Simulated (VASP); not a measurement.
Input of a VASP 6.6.1 run:

Contents of INCAR:

```
ALGO = Fast ; EDIFF = 1E-6
ENCUT = 520 ; GGA = PE
ISIF = 2 ; ISMEAR = 0
LASPH = True ; LCHARG = True
LELF = True ; LREAL = False
LVHAR = True ; LWAVE = False
NBANDS = 14 ; NELM = 100
PREC = Accurate ; SIGMA = 0.15
```

The input KPOINTS:

```
k-points
0
Gamma
  18 18 10
```

POSCAR

```
TiAl
1.0
    2.9050249394      0.0000000000      0.0000000000
   -1.4525124697      2.5158253962      0.0000000000
    0.0000000000      0.0000000000      4.6871662066
Ti Al
1 1
Direct
    0.0000000000      0.0000000000      0.0150359751
    0.3333333333      0.6666666667      0.4733252045
```

Potentials or basis: VASP PAW PBE potentials, release 64 (Ti_sv, Al).

The run is started by

```console
$ cat potpaw_PBE.64/Ti_sv/POTCAR potpaw_PBE.64/Al/POTCAR > POTCAR
$ mpirun -np 1 vasp_std > vasp.out
```

Question: What does it give for the band gap on the k mesh?

Answer: Zero (an odd number of electrons rules out a gap without spin polarisation).

Question: Predict the largest force.

Answer: 1.317 eV/Å.

Question: Estimate the pressure.

Answer: -0.9 GPa.

Forces in eV/Å, atoms in the order of the input:
```
Ti   0.000  0.000 -1.317
Al   0.000  0.000  1.317
```

Caveat: the cell differs from its parent crystal (atoms displaced along a vibrational mode, the cell strained); forces of over 1 eV/Å act on the atoms, so gaps and moduli don't describe the material at rest.

The PBE single point behind this (2 atoms in its input) took 2.9 min of wall time on one MPI rank of Intel Xeon Platinum 8488C (Sapphire Rapids). The host was shared with other jobs, which can slow a run.
